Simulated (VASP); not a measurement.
A run of VASP 6.6.1 is set up as follows.

The input INCAR:

```
  PREC = Accurate
  ENCUT = 520
  EDIFF = 1E-6
  ISMEAR = -1
  SIGMA = 0.1
  LREAL = Auto
  LASPH = True
  NELM = 80
  ALGO = Normal
  ISIF = 2
  LWAVE = False
  LCHARG = False
  GGA = PE
  IBRION = 2
  NSW = 45
  EDIFFG = -0.08
  KPAR = 2
```

The input KPOINTS:

```
Automatic mesh
0
Gamma
  3 3 1
```

POSCAR

```
WC
1.0
    5.8034000000      0.0000000000      0.0000000000
   -2.9017000000      5.0258920000      0.0000000000
    0.0000000000      0.0000000000     19.0850000000
W C
12 12
Selective dynamics
Direct
    0.0000000000      0.0000000000      0.0523972000  F F F
    0.0000000000      0.0000000000      0.2008908000  T T T
    0.0000000000      0.0000000000      0.3493843000  T T T
    0.0000000000      0.5000000000      0.0523972000  F F F
    0.0000000000      0.5000000000      0.2008908000  T T T
    0.0000000000      0.5000000000      0.3493843000  T T T
    0.5000000000      0.0000000000      0.0523972000  F F F
    0.5000000000      0.0000000000      0.2008908000  T T T
    0.5000000000      0.0000000000      0.3493843000  T T T
    0.5000000000      0.5000000000      0.0523972000  F F F
    0.5000000000      0.5000000000      0.2008908000  T T T
    0.5000000000      0.5000000000      0.3493843000  T T T
    0.3333333000      0.1666667000      0.1266440000  F F F
    0.3333333000      0.1666667000      0.2751375000  T T T
    0.3333333000      0.1666667000      0.4236311000  T T T
    0.3333333000      0.6666667000      0.1266440000  F F F
    0.3333333000      0.6666667000      0.2751375000  T T T
    0.3333333000      0.6666667000      0.4236311000  T T T
    0.8333333000      0.1666667000      0.1266440000  F F F
    0.8333333000      0.1666667000      0.2751375000  T T T
    0.8333333000      0.1666667000      0.4236311000  T T T
    0.8333333000      0.6666667000      0.1266440000  F F F
    0.8333333000      0.6666667000      0.2751375000  T T T
    0.8333333000      0.6666667000      0.4236311000  T T T
```

Potentials or basis: VASP PAW PBE potentials, release 64 (W_sv, C).

Launch:

```bash
$ cat potpaw_PBE.64/W_sv/POTCAR potpaw_PBE.64/C/POTCAR > POTCAR
$ mpirun -np 2 vasp_std > vasp.out
```

Estimate the energy gained by relaxing.

150.8 meV/atom.

Predict the band gap on the k mesh.

zero (bands 108 and 109 overlap by 1.03 eV).

Final structure:
```yaml
crystal:
  lattice:
    - [5.80340, 0.00000, 0.00000]
    - [-2.90170, 5.02589, 0.00000]
    - [0.00000, 0.00000, 19.08500]
  atoms:
    - { symbol: W, position: [0.00000, 0.00000, 0.05240] }
    - { symbol: W, position: [0.00000, 0.00000, 0.20191] }
    - { symbol: W, position: [0.00000, 0.00000, 0.35493] }
    - { symbol: W, position: [0.00000, 0.50000, 0.05240] }
    - { symbol: W, position: [0.00000, 0.50000, 0.20191] }
    - { symbol: W, position: [0.00000, 0.50000, 0.35493] }
    - { symbol: W, position: [0.50000, 0.00000, 0.05240] }
    - { symbol: W, position: [0.50000, 0.00000, 0.20191] }
    - { symbol: W, position: [0.50000, 0.00000, 0.35493] }
    - { symbol: W, position: [0.50000, 0.50000, 0.05240] }
    - { symbol: W, position: [0.50000, 0.50000, 0.20191] }
    - { symbol: W, position: [0.50000, 0.50000, 0.35493] }
    - { symbol: C, position: [0.33333, 0.16667, 0.12664] }
    - { symbol: C, position: [0.33333, 0.16667, 0.27476] }
    - { symbol: C, position: [0.33333, 0.16667, 0.41299] }
    - { symbol: C, position: [0.33333, 0.66667, 0.12664] }
    - { symbol: C, position: [0.33333, 0.66667, 0.27476] }
    - { symbol: C, position: [0.33333, 0.66667, 0.41299] }
    - { symbol: C, position: [0.83333, 0.16667, 0.12664] }
    - { symbol: C, position: [0.83333, 0.16667, 0.27476] }
    - { symbol: C, position: [0.83333, 0.16667, 0.41299] }
    - { symbol: C, position: [0.83333, 0.66667, 0.12664] }
    - { symbol: C, position: [0.83333, 0.66667, 0.27476] }
    - { symbol: C, position: [0.83333, 0.66667, 0.41299] }
```

Caveat: the k points lie up to 0.42 Å⁻¹ apart, too coarse for converged energies and pressures of a metal; there is no dipole correction, which matters where the two faces differ; spin-orbit coupling is left out, which moves the levels of the heavy elements.

The PBE relaxation behind this (24 atoms in its input) took 53 min (wall time) on 2 MPI ranks of Intel Xeon Platinum 8259CL (Skylake/Cascade Lake). The host was shared with other jobs.
